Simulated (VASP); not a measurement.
Write the native input for VASP 6.6.1 that does the following.

```
Task                   : single point
Functional             : PBE
Potentials or basis    : VASP PAW PBE potentials, release 64 (Zn, In_d, O)
Cutoff                 : 520 eV
k mesh                 : 12 × 12 × 2
Occupations            : gaussian, width 0.1 eV
Spin                   : no spin polarisation
Dipole correction      : no
Further INCAR settings : ALGO = Normal; EDIFF = 1e-07; NBANDS = 57
```

The structure of Zn3In4O lies in POSCAR:

```
Zn3In4O
1.0
    3.4241178083      0.0000000000      0.0000000000
   -1.7120589041      2.9653730075      0.0000000000
    0.0000000000      0.0000000000     15.8467772166
Zn In O
3 4 1
Direct
    0.0000000000      0.0000000000      0.5000000000
    0.6666666667      0.3333333333      0.2296844448
    0.3333333333      0.6666666667      0.7703155552
    0.3333333333      0.6666666667      0.3653145075
    0.6666666667      0.3333333333      0.6346854925
    0.6666666667      0.3333333333      0.9056573153
    0.3333333333      0.6666666667      0.0943426847
    0.0000000000      0.0000000000      0.0000000000
```

These files were run (other wordings do the same):

INCAR

```
ALGO = Normal
EDIFF = 1E-7
ENCUT = 520
GGA = PE
ISIF = 2
ISMEAR = 0
LASPH = T
LCHARG = T
LELF = T
LREAL = F
LVHAR = T
LWAVE = F
NBANDS = 57
NELM = 60
PREC = Accurate
SIGMA = 0.1
```

KPOINTS

```
k-points
0
Gamma
  12 12 2
```

Potentials or basis: VASP PAW PBE potentials, release 64 (Zn, In_d, O).

Run with:

```bash
$ cat potpaw_PBE.64/Zn/POTCAR potpaw_PBE.64/In_d/POTCAR potpaw_PBE.64/O/POTCAR > POTCAR
$ mpirun -np 1 vasp_std > vasp.out
```

It gave:

| Item | Value |
| --- | --- |
| Pressure | 0.0 GPa |
| Largest force | 0.009 eV/Å |
| Band gap on the k mesh | zero (bands 47 and 48 overlap by 3.60 eV) |

Caveat: spin-orbit coupling is left out, which moves the levels of the heavy elements.

It took 17 min on 1 thread of Intel Xeon 8259CL, on a shared host, peak memory 0.48 GiB.
